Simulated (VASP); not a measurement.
# AlN (R3m) in VASP: a series of runs

The runs below take AlN through single point, with r2SCAN.

Program: VASP 6.6.1. These are calculated values, not measurements. Logs are shortened: lines on timing, memory, paths and dates and some standing lists are left out, and cuts for length are marked.

### Step 1. The cell of the first run

The structure is trigonal, space group R3m (No. 160). Conventional cell: a = 2.754 Å, b = 2.754 Å, c = 9.513 Å, α = 90.00°, β = 90.00°, γ = 120.00°. Within 2.4 Å of Al (site symmetry 3m) lie 4 N at 1.78 to 2.38 Å. N (site symmetry 3m) has 4 Al at 1.78 to 2.38 Å within 2.4 Å.

### Step 2. Single point, r2SCAN

The input, POSCAR:

```
AlN
1.0
    0.5323585663      2.4800118576      2.4800118576
    2.4800118576      0.5323585663      2.4800118576
    2.4800118576      2.4800118576      0.5323585663
Al N
1 1
Direct
    0.0000000000      0.0000000000      0.0000000000
    0.7500000000      0.7500000000      0.7500000000
```

The input, INCAR.step1:

```
SYSTEM = AlN
  PREC = Accurate
  ENCUT = 1460
  ISMEAR = 0
  SIGMA = 0.05
  LREAL = .False.
  LASPH = .True.
  NELM = 120
  NBANDS = 11
  GGA = PE
  ALGO = Normal
  EDIFF = 1E-5
  LWAVE = .True.
  LCHARG = .False.
  GGA_COMPAT = .False.
```

The input, INCAR.step2:

```
SYSTEM = AlN
  PREC = Accurate
  ENCUT = 1460
  EDIFF = 1E-6
  ISMEAR = 0
  SIGMA = 0.05
  LREAL = .False.
  LASPH = .True.
  NELM = 120
  ALGO = Normal
  ISIF = 2
  LWAVE = .False.
  LCHARG = .True.
  METAGGA = R2SCAN
  LMIXTAU = .True.
  LELF = .True.
  LVHAR = .True.
  NBANDS = 11
  ISTART = 1
  GGA_COMPAT = .False.
```

The input, KPOINTS:

```
Automatic mesh
0
Gamma
  10 10 10
  0 0 0
```

Potentials or basis: VASP PAW PBE potentials, release 64 (Al, N_h).

Started as:

```sh
$ cat potpaw_PBE.64/Al/POTCAR potpaw_PBE.64/N_h/POTCAR > POTCAR
$ cp INCAR.step1 INCAR
$ mpirun -np 1 vasp_std > vasp.out
$ cp INCAR.step2 INCAR
$ mpirun -np 1 vasp_std > vasp.out
```

OUTCAR:

```text
SYSTEM = AlN
   PREC = Accurate
   ENCUT = 1460
   EDIFF = 1E-6
   ISMEAR = 0
   LREAL = .False.
   LASPH = .True.
   NELM = 120
   ISIF = 2
   METAGGA = R2SCAN
   ISTART = 1

 ion  position               nearest neighbor table
   1  0.000  0.000  0.000-   2 1.78   2 1.78   2 1.78   2 2.38
   2  0.750  0.750  0.750-   1 1.78   1 1.78   1 1.78   1 2.38

  LATTYP: Found a trigonal (rhomboedric) cell.
 ALAT       =     3.5474389735
 COS(alpha) =     0.6985651702

  Lattice vectors:

 A1 = (   0.5323585663,   2.4800118576,   2.4800118576)
 A2 = (   2.4800118576,   0.5323585663,   2.4800118576)
 A3 = (   2.4800118576,   2.4800118576,   0.5323585663)

Analysis of symmetry for initial positions (statically):
=====================================================================
 Subroutine PRICEL returns:
 Original cell was already a primitive cell.

 Routine SETGRP: Setting up the symmetry group for a
 trigonal (rhombohedral) supercell.

 Subroutine GETGRP returns: Found  6 space group operations
 (whereof  6 operations were pure point group operations)
 out of a pool of 12 trial point group operations.

The static configuration has the point symmetry C_3v.

Analysis of symmetry for dynamics (positions and initial velocities):
=====================================================================
 Subroutine PRICEL returns:
 Original cell was already a primitive cell.

 Routine SETGRP: Setting up the symmetry group for a
 trigonal (rhombohedral) supercell.

 Subroutine GETGRP returns: Found  6 space group operations
 (whereof  6 operations were pure point group operations)
 out of a pool of 12 trial point group operations.

The dynamic configuration has the point symmetry C_3v.

 Subroutine INISYM returns: Found  6 space group operations
 (whereof  6 operations are pure point group operations),
 and found     1 'primitive' translations

----------------------------------------------------------------------------------------

                                     Primitive cell

  volume of cell :      20.8345

  direct lattice vectors                    reciprocal lattice vectors
     0.532358566  2.480011858  2.480011858    -0.281602151  0.231836254  0.231836254
     2.480011858  0.532358566  2.480011858     0.231836254 -0.281602151  0.231836254
     2.480011858  2.480011858  0.532358566     0.231836254  0.231836254 -0.281602151

  length of vectors
     3.547438974  3.547438974  3.547438974     0.432198877  0.432198877  0.432198877

  position of ions in fractional coordinates (direct lattice)
     0.000000000  0.000000000  0.000000000
     0.750000000  0.750000000  0.750000000

  ion indices of the primitive-cell ions
   primitive index   ion index
                 1           1
                 2           2

----------------------------------------------------------------------------------------

 KPOINTS: Automatic mesh

Automatic generation of k-mesh.
 Grid dimensions read from file:
 generate k-points for:   10   10   10

 Generating k-lattice:

  Cartesian coordinates                     Fractional coordinates (reciprocal lattice)
    -0.028160215  0.023183625  0.023183625     0.100000000  0.000000000  0.000000000
     0.023183625 -0.028160215  0.023183625     0.000000000  0.100000000  0.000000000
     0.023183625  0.023183625 -0.028160215     0.000000000  0.000000000  0.100000000

  Length of vectors
     0.043219888  0.043219888  0.043219888

  Shift w.r.t. Gamma in fractional coordinates (k-lattice)
     0.000000000  0.000000000  0.000000000

 Subroutine IBZKPT returns following result:
 ===========================================

 Found    116 irreducible k-points:

 Following reciprocal coordinates:
            Coordinates               Weight
  0.000000  0.000000  0.000000      1.000000
  0.100000 -0.000000 -0.000000      6.000000
  0.200000 -0.000000 -0.000000      6.000000
  0.300000  0.000000  0.000000      6.000000
  0.400000  0.000000  0.000000      6.000000
  0.500000  0.000000 -0.000000      3.000000
[... 16 lines left out ...]
  0.300000  0.300000  0.000000      6.000000
  0.400000  0.300000 -0.000000     12.000000
 [... further k-points ...]
   k-points           NKPTS =    116   k-points in BZ     NKDIM =    116   number of bands    NBANDS=     11
   number of dos      NEDOS =    301   number of ions     NIONS =      2
   total plane-waves  NPLWV = 110592
   dimension x,y,z NGX =    48 NGY =   48 NGZ =   48
   dimension x,y,z NGXF=    96 NGYF=   96 NGZF=   96
   ions per type =               1   1
   NGX,Y,Z   is equivalent  to a cutoff of  22.49, 22.49, 22.49 a.u.
   NGXF,Y,Z  is equivalent  to a cutoff of  44.99, 44.99, 44.99 a.u.
 SYSTEM =  AlN
   PREC   = accura    normal or accurate (medium, high low for compatibility)
   ISTART =      1    job   : 0-new  1-cont  2-samecut
   ICHARG =      0    charge: 1-file 2-atom 10-const
   ISPIN  =      1    spin polarized calculation?
   LNONCOLLINEAR =      F non collinear calculations
   LSORBIT =      F    spin-orbit coupling
   LASPH  =      T    aspherical Exc in radial PAW
   ENCUT  = 1460.0 eV 107.31 Ry   10.36 a.u.  11.05 11.05 11.05*2*pi/ulx,y,z
   NELM   =    120;   NELMIN=  2; NELMDL=  0     # of ELM steps
   EDIFF  = 0.1E-05   stopping-criterion for ELM
   LREAL  =      F    real-space projection
   EDIFFG = 0.1E-04   stopping-criterion for IOM
   NSW    =      0    number of steps for IOM
   IBRION =     -1    ionic relax: 0-MD 1-quasi-New 2-CG
   NFREE  =      0    steps in history (QN), initial steepest desc. (CG)
   ISIF   =      2    stress and relaxation
   ISYM   =      2    0-nonsym 1-usesym 2-fastsym
   POTIM  = 0.5000    time-step for ionic-motion
   TEBEG  =    0.0;   TEEND  =   0.0 temperature during run
   PSTRESS=    0.0 pullay stress
   NELECT =       8.0000    total number of electrons
   NUPDOWN=      -1.0000    fix difference up-down
   EMIN   =  10.00;   EMAX   =-10.00  energy-range for DOS
   EFERMI =   0.00;   METHOD = LEGACY
   ISMEAR =     0;   SIGMA  =   0.05  broadening in eV -4-tet -1-fermi 0-gaus
   EFERMI_NEDOS =   21; number of points for ismear=-14 and -15
   IALGO  =     38    algorithm
   IMIX   =      4    mixing-type and parameters
     AMIX     =   0.40;   BMIX     =  1.00
     AMIX_MAG =   1.60;   BMIX_MAG =  1.00
  volume/ion in A,a.u.               =      10.42        70.30
  Fermi-wavevector in a.u.,A,eV,Ry     =   1.189899  2.248583 19.263943  1.415860
  Thomas-Fermi vector in A             =   2.325996
   LORBIT       =      0    0 simple, 1 ext, 2 COOP (PROOUT), +10 PAW based schemes
   METAGGA = R2SCAN    functional components
   LHFCALC =     F    Hartree Fock is set to
   AEXX    =    0.0000 exact exchange contribution
   IVDW    =     0    specifies the selected vdW correction
   LEPSILON=     F    determine dielectric tensor
   LRPA    =     F    only Hartree local field effects (RPA)
 non-spin polarized calculation
 Gauss-broadening in eV      SIGMA  =   0.05
  energy-cutoff  :     1460.00
  volume of cell :       20.83
 maximum number of plane-waves:      2666
 NGX is ok and might be reduce to    48

 number of electron       8.0000000 magnetization

 Free energy of the ion-electron system (eV)
  ---------------------------------------------------
  ext. energy  EPLUGINS =         0.00000000
  ---------------------------------------------------
  free energy    TOTEN  =       -17.08544143 eV

  energy without entropy =      -17.08536985  energy(sigma->0) =      -17.08540564

 E-fermi :   7.2318     XC(G=0): -11.3789

 val. band max:        7.1746293136   @ k =   0.0000   0.0000   0.0000
 cond. band min:       7.2506679774   @ k =   0.0000   0.0000   0.0000
 fundamental gap:      0.0760386638
 Fermi energy:         7.2318359492

 k-point     1 :       0.0000    0.0000    0.0000
  band No.  band energies     occupation
      1      -9.9336      2.00000
      2       4.2760      2.00000
      3       7.1746      1.89436
      4       7.1746      1.89435
      5       7.2507      0.59428
      6      19.1096      0.00000
      7      23.3172      0.00000
      8      23.3172      0.00000
      9      24.2585      0.00000
     10      25.4354      0.00000
     11      25.4354      0.00000

 k-point     2 :       0.1000   -0.0000   -0.0000
  band No.  band energies     occupation
      1      -9.7476      2.00000
      2       4.2348      2.00000
      3       6.1964      2.00000
      4       7.0536      2.00000
      5       7.9779      0.00000
      6      19.4296      0.00000
      7      21.9440      0.00000
      8      22.8918      0.00000
      9      23.1080      0.00000
     10      25.1261      0.00000
     11      26.3455      0.00000

 k-point     3 :       0.2000   -0.0000   -0.0000
  band No.  band energies     occupation
      1      -9.2168      2.00000
      2       3.9159      2.00000
      3       4.9609      2.00000
      4       6.7547      2.00000
      5       8.9452      0.00000
      6      18.4242      0.00000
      7      20.9535      0.00000
      8      21.7021      0.00000
      9      21.9480      0.00000
     10      25.8044      0.00000
     11      26.2509      0.00000
[... 267 lines left out ...]
 k-point    23 :       0.3000    0.3000    0.0000
  band No.  band energies     occupation
      1      -8.2793      2.00000
      2       2.5950      2.00000
      3       3.7825      2.00000
      4       6.1963      2.00000
      5      10.5804      0.00000
      6      16.0543      0.00000
      7      18.6993      0.00000
      8      22.7385      0.00000
      9      23.3835      0.00000
     10      27.2072      0.00000
     11      29.1259      0.00000

 k-point    24 :       0.4000    0.3000   -0.0000
  band No.  band energies     occupation
      1      -7.7466      2.00000
      2       2.0892      2.00000
      3       3.7004      2.00000
      4       5.5392      2.00000
      5      10.4922      0.00000
      6      16.1308      0.00000
      7      18.3902      0.00000
      8      22.1893      0.00000
      9      23.5102      0.00000
     10      26.8679      0.00000
     11      29.5168      0.00000

 [... further k-points ...]

------------------------ aborting loop because EDIFF is reached ----------------------------------------

  FORCE on cell =-STRESS in cart. coord.  units (eV):
  Direction    XX          YY          ZZ          XY          YZ          ZX
  --------------------------------------------------------------------------------------
  -------------------------------------------------------------------------------------
  Total        3.5263536      3.5263536      3.5263536     -5.6142929     -5.6142929     -5.6142929
  in kB      271.1767100    271.1767100    271.1767100   -431.7393118   -431.7393118   -431.7393118
  external PRESSURE =     271.1767100 kB  Pullay stress =       0.0000000 kB

 VOLUME and BASIS-vectors are now :
 -----------------------------------------------------------------------------
  energy-cutoff  :     1460.00
  volume of cell :       20.83
      direct lattice vectors                 reciprocal lattice vectors
     0.532358566  2.480011858  2.480011858    -0.281602151  0.231836254  0.231836254
     2.480011858  0.532358566  2.480011858     0.231836254 -0.281602151  0.231836254
     2.480011858  2.480011858  0.532358566     0.231836254  0.231836254 -0.281602151

 POSITION                                       TOTAL-FORCE (eV/Angst)
 -----------------------------------------------------------------------------------
      0.00000      0.00000      0.00000         0.123361      0.123361      0.123361
      4.11929      4.11929      4.11929        -0.123361     -0.123361     -0.123361
 -----------------------------------------------------------------------------------
    total drift:                               -0.000205     -0.000205     -0.000205

  FREE ENERGIE OF THE ION-ELECTRON SYSTEM (eV)
  ---------------------------------------------------
  free  energy   TOTEN  =       -17.0854414260 eV

  energy  without entropy=      -17.0853698492  energy(sigma->0) =      -17.08540564
```

It took 28 min on 1 thread of AMD EPYC 7R43 (Zen 3), shared host; peak memory 0.38 GiB.

What came out:

- Free energy: -17.0854 eV
- Pressure: 27.1 GPa
- Largest force: 0.214 eV/Å
- Band gap on the k mesh: 0.08 eV

Forces in eV/Å, atoms in the order of the input:
```
Al   0.123  0.123  0.123
N   -0.123 -0.123 -0.123
```

Stress tensor (GPa, compression positive):
```
 27.12 -43.17 -43.17
-43.17  27.12 -43.17
-43.17 -43.17  27.12
```

Levels at points of the mesh, in eV from the valence-band top:
| k point | band 2 | band 3 | band 4 | band 5 | band 6 | band 7 |
| --- | --- | --- | --- | --- | --- | --- |
| (0.00, 0.00, 0.00) | -2.90 | 0.00 | 0.00 | 0.08 | 11.94 | 16.14 |
| (0.50, 0.00, 0.00) | -6.72 | -2.15 | -1.11 | 4.64 | 6.61 | 10.84 |
| (0.50, 0.50, 0.00) | -6.12 | -3.53 | -1.42 | 1.98 | 9.80 | 10.40 |
| (0.50, 0.50, 0.50) | -7.86 | -0.07 | -0.07 | 7.17 | 11.05 | 14.92 |

Caveat: the cell stands under pressure; semilocal functionals underestimate gaps, and a narrow one can read as zero; the PAW data sets were made with another functional, which shifts forces and pressure a little.

(Part 1 of 2 ends here.)

The gap in the log of VASP goes by the Fermi energy; the results here count the filled bands.